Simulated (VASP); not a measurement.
Input of a VASP 6.6.1 run:

INCAR

```
  PREC = Accurate
  ENCUT = 600
  EDIFF = 1E-6
  ISMEAR = 0
  SIGMA = 0.1
  LREAL = False
  LASPH = True
  NELM = 120
  ALGO = Normal
  ISIF = 2
  LWAVE = False
  LCHARG = False
  GGA = PE
  NBANDS = 33
  GGA_COMPAT = False
```

File KPOINTS:

```
Automatic mesh
0
Gamma
  4 4 4
```

File POSCAR:

```
Ru2C5
1.0
    3.8197717235      0.0000000000      0.0000000000
    0.0000000000      3.8197717235      0.0000000000
    0.0000000000      0.0000000000      4.3218602111
Ru C
2 5
Direct
    0.5000000000      0.0000000000      0.5525099319
    0.0000000000      0.5000000000      0.5525099319
    0.2925665872      0.0000000000      0.0512210751
    0.7074334128      0.0000000000      0.0512210751
    0.0000000000      0.2925665872      0.0512210751
    0.0000000000      0.7074334128      0.0512210751
    0.0000000000      0.0000000000      0.5426393557
```

Potentials or basis: VASP PAW PBE potentials, release 64 (Ru_pv, C).

Run with:

```sh
$ cat potpaw_PBE.64/Ru_pv/POTCAR potpaw_PBE.64/C/POTCAR > POTCAR
$ mpirun -np 1 vasp_std > vasp.out
```

(1) Estimate the band gap on the k mesh.

(2) What does it give for the pressure?

Results:

(1) zero (bands 24 and 25 overlap by 1.16 eV).

(2) 6.9 GPa.

Caveat: the k points lie up to 0.41 Å⁻¹ apart, too coarse for converged energies and pressures of a metal; forces of over 1 eV/Å act on the atoms, so gaps and moduli don't describe the material at rest.

Timing: the PBE single point behind this (7 atoms in its input) took 34 s on one MPI rank of Intel Xeon 8481C. The host was shared, so the time is rough.
